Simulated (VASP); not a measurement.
# CeO2 (fluorite type) (Fm-3m) in VASP: a series of runs, part 3 of 3

VASP 6.6.1. The steps go on from the part before.

### Step 4. Single point, r2SCAN

This run uses another cell than the first one, of 13.73 Å³/atom.

POSCAR

```
CeO2
1.0
    0.0000000000      2.7413512525      2.7413512525
    2.7413512525      0.0000000000      2.7413512525
    2.7413512525      2.7413512525      0.0000000000
Ce O
1 2
Direct
    0.0000000000      0.0000000000      0.0000000000
    0.2500000000      0.2500000000      0.2500000000
    0.7500000000      0.7500000000      0.7500000000
```

INCAR.step1

```
ALGO = Normal ; EDIFF = 1E-4
ENCUT = 520 ; GGA = PE
ISMEAR = -1 ; LASPH = T
LCHARG = F ; LREAL = F
LWAVE = T ; NBANDS = 19
NELM = 60 ; PREC = Accurate
SIGMA = 0.1
```

INCAR.step2

```
ALGO = Normal ; EDIFF = 1E-6
ENCUT = 520 ; ISIF = 2
ISMEAR = -1 ; ISTART = 1
LASPH = T ; LCHARG = F
LMIXTAU = T ; LREAL = F
LWAVE = F ; METAGGA = R2SCAN
NBANDS = 19 ; NELM = 60
PREC = Accurate ; SIGMA = 0.1
```

KPOINTS

```
k-points
0
Gamma
  11 11 11
```

Potentials or basis: VASP PAW PBE potentials, release 64 (Ce, O).

Launch:

```console
cat potpaw_PBE.64/Ce/POTCAR potpaw_PBE.64/O/POTCAR > POTCAR
cp INCAR.step1 INCAR
mpirun -np 1 vasp_std > vasp.out
cp INCAR.step2 INCAR
mpirun -np 1 vasp_std > vasp.out
```

OUTCAR:

```text
EDIFF = 1E-6
   ENCUT = 520
   ISIF = 2
   ISMEAR = -1
   ISTART = 1
   LASPH = T
   LREAL = F
   METAGGA = R2SCAN
   NELM = 60
   PREC = Accurate

 ion  position               nearest neighbor table
   1  0.000  0.000  0.000-   3 2.37   3 2.37   3 2.37   2 2.37   3 2.37   2 2.37   2 2.37   2 2.37

   2  0.250  0.250  0.250-   1 2.37   1 2.37   1 2.37   1 2.37
   3  0.750  0.750  0.750-   1 2.37   1 2.37   1 2.37   1 2.37

  LATTYP: Found a face centered cubic cell.
 ALAT       =     5.4827025050

  Lattice vectors:

 A1 = (   0.0000000000,   2.7413512525,   2.7413512525)
 A2 = (   2.7413512525,   0.0000000000,   2.7413512525)
 A3 = (   2.7413512525,   2.7413512525,   0.0000000000)

Analysis of symmetry for initial positions (statically):
=====================================================================
 Subroutine PRICEL returns:
 Original cell was already a primitive cell.

 Routine SETGRP: Setting up the symmetry group for a
 face centered cubic supercell.

 Subroutine GETGRP returns: Found 48 space group operations
 (whereof 48 operations were pure point group operations)
 out of a pool of 48 trial point group operations.

The static configuration has the point symmetry O_h .

Analysis of symmetry for dynamics (positions and initial velocities):
=====================================================================
 Subroutine PRICEL returns:
 Original cell was already a primitive cell.

 Routine SETGRP: Setting up the symmetry group for a
 face centered cubic supercell.

 Subroutine GETGRP returns: Found 48 space group operations
 (whereof 48 operations were pure point group operations)
 out of a pool of 48 trial point group operations.

The dynamic configuration has the point symmetry O_h .

 Subroutine INISYM returns: Found 48 space group operations
 (whereof 48 operations are pure point group operations),
 and found     1 'primitive' translations

----------------------------------------------------------------------------------------

                                     Primitive cell

  volume of cell :      41.2025

  direct lattice vectors                    reciprocal lattice vectors
     0.000000000  2.741351252  2.741351252    -0.182391804  0.182391804  0.182391804
     2.741351252  0.000000000  2.741351252     0.182391804 -0.182391804  0.182391804
     2.741351252  2.741351252  0.000000000     0.182391804  0.182391804 -0.182391804

  length of vectors
     3.876856121  3.876856121  3.876856121     0.315911871  0.315911871  0.315911871

  position of ions in fractional coordinates (direct lattice)
     0.000000000  0.000000000  0.000000000
     0.250000000  0.250000000  0.250000000
     0.750000000  0.750000000  0.750000000

  ion indices of the primitive-cell ions
   primitive index   ion index
                 1           1
                 2           2
                 3           3

----------------------------------------------------------------------------------------

 KPOINTS: k-points

Automatic generation of k-mesh.
 Grid dimensions read from file:
 generate k-points for:   11   11   11

 Generating k-lattice:

  Cartesian coordinates                     Fractional coordinates (reciprocal lattice)
    -0.016581073  0.016581073  0.016581073     0.090909091  0.000000000  0.000000000
     0.016581073 -0.016581073  0.016581073     0.000000000  0.090909091  0.000000000
     0.016581073  0.016581073 -0.016581073     0.000000000  0.000000000  0.090909091

  Length of vectors
     0.028719261  0.028719261  0.028719261

  Shift w.r.t. Gamma in fractional coordinates (k-lattice)
     0.000000000  0.000000000  0.000000000

 Subroutine IBZKPT returns following result:
 ===========================================

 Found     56 irreducible k-points:

 Following reciprocal coordinates:
            Coordinates               Weight
  0.000000  0.000000  0.000000      1.000000
  0.090909  0.000000  0.000000      8.000000
  0.181818  0.000000  0.000000      8.000000
  0.272727  0.000000  0.000000      8.000000
  0.363636  0.000000  0.000000      8.000000
  0.454545  0.000000  0.000000      8.000000
[... 16 lines left out ...]
 -0.272727  0.181818  0.000000     24.000000
 -0.181818  0.181818  0.000000     12.000000
 [... further k-points ...]
   k-points           NKPTS =     56   k-points in BZ     NKDIM =     56   number of bands    NBANDS=     19
   number of dos      NEDOS =    301   number of ions     NIONS =      3
   total plane-waves  NPLWV =  27000
   dimension x,y,z NGX =    30 NGY =   30 NGZ =   30
   dimension x,y,z NGXF=    60 NGYF=   60 NGZF=   60
   ions per type =               1   2
   NGX,Y,Z   is equivalent  to a cutoff of  12.86, 12.86, 12.86 a.u.
   NGXF,Y,Z  is equivalent  to a cutoff of  25.73, 25.73, 25.73 a.u.
 SYSTEM =  unknown system
   PREC   = accura    normal or accurate (medium, high low for compatibility)
   ISTART =      1    job   : 0-new  1-cont  2-samecut
   ICHARG =      0    charge: 1-file 2-atom 10-const
   ISPIN  =      1    spin polarized calculation?
   LNONCOLLINEAR =      F non collinear calculations
   LSORBIT =      F    spin-orbit coupling
   LASPH  =      T    aspherical Exc in radial PAW
   ENCUT  =  520.0 eV  38.22 Ry    6.18 a.u.   7.21  7.21  7.21*2*pi/ulx,y,z
   NELM   =     60;   NELMIN=  2; NELMDL=  0     # of ELM steps
   EDIFF  = 0.1E-05   stopping-criterion for ELM
   LREAL  =      F    real-space projection
   EDIFFG = 0.1E-04   stopping-criterion for IOM
   NSW    =      0    number of steps for IOM
   IBRION =     -1    ionic relax: 0-MD 1-quasi-New 2-CG
   NFREE  =      0    steps in history (QN), initial steepest desc. (CG)
   ISIF   =      2    stress and relaxation
   ISYM   =      2    0-nonsym 1-usesym 2-fastsym
   POTIM  = 0.5000    time-step for ionic-motion
   TEBEG  =    0.0;   TEEND  =   0.0 temperature during run
   PSTRESS=    0.0 pullay stress
   NELECT =      24.0000    total number of electrons
   NUPDOWN=      -1.0000    fix difference up-down
   EMIN   =  10.00;   EMAX   =-10.00  energy-range for DOS
   EFERMI =   0.00;   METHOD = LEGACY
   ISMEAR =    -1;   SIGMA  =   0.10  broadening in eV -4-tet -1-fermi 0-gaus
   EFERMI_NEDOS =   21; number of points for ismear=-14 and -15
   IALGO  =     38    algorithm
   IMIX   =      4    mixing-type and parameters
     AMIX     =   0.40;   BMIX     =  1.00
     AMIX_MAG =   1.60;   BMIX_MAG =  1.00
  volume/ion in A,a.u.               =      13.73        92.68
  Fermi-wavevector in a.u.,A,eV,Ry     =   1.367216  2.583664 25.433104  1.869280
  Thomas-Fermi vector in A             =   2.493288
   LORBIT       =      0    0 simple, 1 ext, 2 COOP (PROOUT), +10 PAW based schemes
   METAGGA = R2SCAN    functional components
   LHFCALC =     F    Hartree Fock is set to
   AEXX    =    0.0000 exact exchange contribution
   IVDW    =     0    specifies the selected vdW correction
   LEPSILON=     F    determine dielectric tensor
   LRPA    =     F    only Hartree local field effects (RPA)
 non-spin polarized calculation
  energy-cutoff  :      520.00
  volume of cell :       41.20
 maximum number of plane-waves:      1129
 NGX is ok and might be reduce to    30

 number of electron      23.9999993 magnetization

 Free energy of the ion-electron system (eV)
  ---------------------------------------------------
  ext. energy  EPLUGINS =         0.00000000
  ---------------------------------------------------
  free energy    TOTEN  =       -54.01890432 eV

  energy without entropy =      -54.01886477  energy(sigma->0) =      -54.01888455

 E-fermi :   5.6399     XC(G=0): -11.8299

 val. band max:        4.6768117787   @ k =  -0.2727   0.2727   0.0000
 cond. band min:       6.7635506096   @ k =  -0.4545   0.0909   0.0000
 fundamental gap:      2.0867388309
 Fermi energy:         5.6398850066

 k-point     1 :       0.0000    0.0000    0.0000
  band No.  band energies     occupation
      1     -28.9564      2.00000
      2     -12.5363      2.00000
      3     -11.6361      2.00000
      4     -10.6257      2.00000
      5     -10.6257      2.00000
      6     -10.6257      2.00000
[... 11 lines left out ...]
     18       7.6811      0.00000
     19       7.6811      0.00000
[... 485 lines left out ...]
 k-point    24 :      -0.1818    0.1818    0.0000
  band No.  band energies     occupation
      1     -28.8358      2.00000
      2     -13.8366      2.00000
      3     -12.5940      2.00000
      4     -10.7373      2.00000
      5     -10.1982      2.00000
      6      -9.2996      2.00000
[... 11 lines left out ...]
     18       7.3697      0.00000
     19       7.4698      0.00000

 [... further k-points ...]
[... 5 lines left out ...]
  --------------------------------------------------------------------------------------
  -------------------------------------------------------------------------------------
  Total       -1.2205329     -1.2205329     -1.2205329     -0.0000000      0.0000000     -0.0000000
  in kB      -47.4609060    -47.4609060    -47.4609060     -0.0000000      0.0000000     -0.0000000
  external PRESSURE =     -47.4609060 kB  Pullay stress =       0.0000000 kB

 VOLUME and BASIS-vectors are now :
 -----------------------------------------------------------------------------
  energy-cutoff  :      520.00
  volume of cell :       41.20
      direct lattice vectors                 reciprocal lattice vectors
     0.000000000  2.741351252  2.741351252    -0.182391804  0.182391804  0.182391804
     2.741351252  0.000000000  2.741351252     0.182391804 -0.182391804  0.182391804
     2.741351252  2.741351252  0.000000000     0.182391804  0.182391804 -0.182391804

 POSITION                                       TOTAL-FORCE (eV/Angst)
 -----------------------------------------------------------------------------------
      0.00000      0.00000      0.00000        -0.000000     -0.000000      0.000000
      1.37068      1.37068      1.37068        -0.000000     -0.000000     -0.000000
      4.11203      4.11203      4.11203         0.000000      0.000000      0.000000
 -----------------------------------------------------------------------------------
    total drift:                                0.000000     -0.000000      0.000000

  FREE ENERGIE OF THE ION-ELECTRON SYSTEM (eV)
  ---------------------------------------------------
  free  energy   TOTEN  =       -54.0189043248 eV

  energy  without entropy=      -54.0188647668  energy(sigma->0) =      -54.01888455
```

OUTCAR.step1:

```text
EDIFF = 1E-4
   ENCUT = 520
   GGA = PE
   ISMEAR = -1
   LASPH = T
[... 753 lines left out ...]
      0.00000      0.00000      0.00000         0.000000      0.000000      0.000000
      1.37068      1.37068      1.37068        -0.000000     -0.000000     -0.000000
      4.11203      4.11203      4.11203        -0.000000      0.000000      0.000000
 -----------------------------------------------------------------------------------
    total drift:                                0.000000     -0.000000      0.000000

  FREE ENERGIE OF THE ION-ELECTRON SYSTEM (eV)
  ---------------------------------------------------
  free  energy   TOTEN  =       -26.2284568119 eV

  energy  without entropy=      -26.2283115990  energy(sigma->0) =      -26.22838421
```

OSZICAR.step1:

```text
N       E                     dE             d eps       ncg     rms          rms(c)
DAV:   1     0.235921996033E+03    0.23592E+03   -0.11387E+04  2144   0.167E+03
DAV:   2     0.113158589437E+02   -0.22461E+03   -0.19344E+03  2615   0.289E+02
DAV:   3    -0.303792692308E+02   -0.41695E+02   -0.39029E+02  2581   0.145E+02
DAV:   4    -0.317431687478E+02   -0.13639E+01   -0.13606E+01  2854   0.262E+01
DAV:   5    -0.318453029536E+02   -0.10213E+00   -0.10211E+00  3647   0.584E+00    0.272E+01
DAV:   6    -0.306592910078E+02    0.11860E+01   -0.69891E+01  2905   0.497E+01    0.323E+01
DAV:   7    -0.285889890492E+02    0.20703E+01   -0.54686E+01  3425   0.104E+02    0.181E+01
DAV:   8    -0.277699830696E+02    0.81901E+00   -0.30038E+00  2693   0.125E+01    0.133E+01
DAV:   9    -0.263096603985E+02    0.14603E+01   -0.43275E+00  2962   0.194E+01    0.308E+00
DAV:  10    -0.262832508391E+02    0.26410E-01   -0.31212E-01  2992   0.387E+00    0.139E+00
DAV:  11    -0.262366958176E+02    0.46555E-01   -0.12110E-01  2364   0.514E+00    0.292E+00
DAV:  12    -0.262409072646E+02   -0.42114E-02   -0.28204E-02  3240   0.237E+00    0.139E+00
DAV:  13    -0.262288965189E+02    0.12011E-01   -0.51512E-02  2892   0.177E+00    0.320E-01
DAV:  14    -0.262394491935E+02   -0.10553E-01   -0.40663E-02  2400   0.296E+00    0.149E+00
DAV:  15    -0.262311934096E+02    0.82558E-02   -0.97737E-03  2896   0.135E+00    0.768E-01
DAV:  16    -0.262290755256E+02    0.21179E-02   -0.23104E-03  2363   0.637E-01    0.441E-01
DAV:  17    -0.262284856198E+02    0.58991E-03   -0.11941E-03  3108   0.418E-01    0.151E-01
DAV:  18    -0.262284568119E+02    0.28808E-04   -0.71285E-05  1400   0.921E-02
   1 F= -.26228457E+02 E0= -.26228384E+02  d E =-.145213E-03
```

Wall time 2.1 min (1 thread of Intel Xeon 6975P-C (Granite Rapids), shared host); peak memory 0.21 GiB.

What came out:

```yaml
Free_energy: -54.0189 eV
Pressure: -4.7 GPa
Band_gap_on_the_k_mesh: 2.09 eV (least direct gap 2.17 eV)
```

Caveat: the cell stands under tension; the PAW data sets were made with another functional, which shifts forces and pressure a little; spin-orbit coupling is left out, which moves the levels of the heavy elements; an odd mesh through Γ misses points on the zone boundary, where band edges can lie.

### Step 5. Single point, r2SCAN

This run uses another cell than the first one, of 13.73 Å³/atom.

POSCAR is that of step 4.

INCAR.step1

```
SYSTEM = CeO2
  ALGO = Normal
  EDIFF = 1E-4
  ENCUT = 520
  GGA = PE
  ISMEAR = -1
  LASPH = .True.
  LCHARG = .False.
  LREAL = .False.
  LWAVE = .True.
  NBANDS = 19
  NELM = 100
  PREC = Accurate
  SIGMA = 0.1
```

INCAR.step2

```
SYSTEM = CeO2
  ALGO = Normal
  EDIFF = 1E-6
  ENCUT = 520
  ISIF = 2
  ISMEAR = -1
  ISTART = 1
  LASPH = .True.
  LCHARG = .False.
  LMIXTAU = .True.
  LREAL = .False.
  LWAVE = .False.
  METAGGA = R2SCAN
  NBANDS = 19
  NELM = 100
  PREC = Accurate
  SIGMA = 0.1
```

KPOINTS

```
k-points
0
Gamma
  11 11 11
  0 0 0
```

Launch:

```console
cat potpaw_PBE.64/Ce/POTCAR potpaw_PBE.64/O/POTCAR > POTCAR
cp INCAR.step1 INCAR
mpirun -np 1 vasp_std > vasp.out
cp INCAR.step2 INCAR
mpirun -np 1 vasp_std > vasp.out
```

Wall time 2.1 min (1 thread of Intel Xeon 6975P-C (Granite Rapids), shared host); peak memory 0.21 GiB.

The run converged. Its results:

| Property | Result |
| --- | --- |
| Free energy | -54.0189 eV |
| Pressure | -4.7 GPa |
| Band gap on the k mesh | 2.09 eV (least direct gap 2.17 eV) |

Levels at points of the mesh, in eV from the valence-band top:
```tsv
k point	band 8	band 9	band 10	band 11	band 12	band 13	band 14	band 15	band 16	band 17
(0.00, 0.00, 0.00)	-3.73	-3.73	-0.56	-0.56	-0.56	2.47	2.47	2.47	2.59	3.00
```

Caveat: the cell stands under tension; the PAW data sets were made with another functional, which shifts forces and pressure a little; spin-orbit coupling is left out, which moves the levels of the heavy elements; an odd mesh through Γ misses points on the zone boundary, where band edges can lie. Spin polarisation is off, so any magnetic state and its effect on volume and gap are missing.
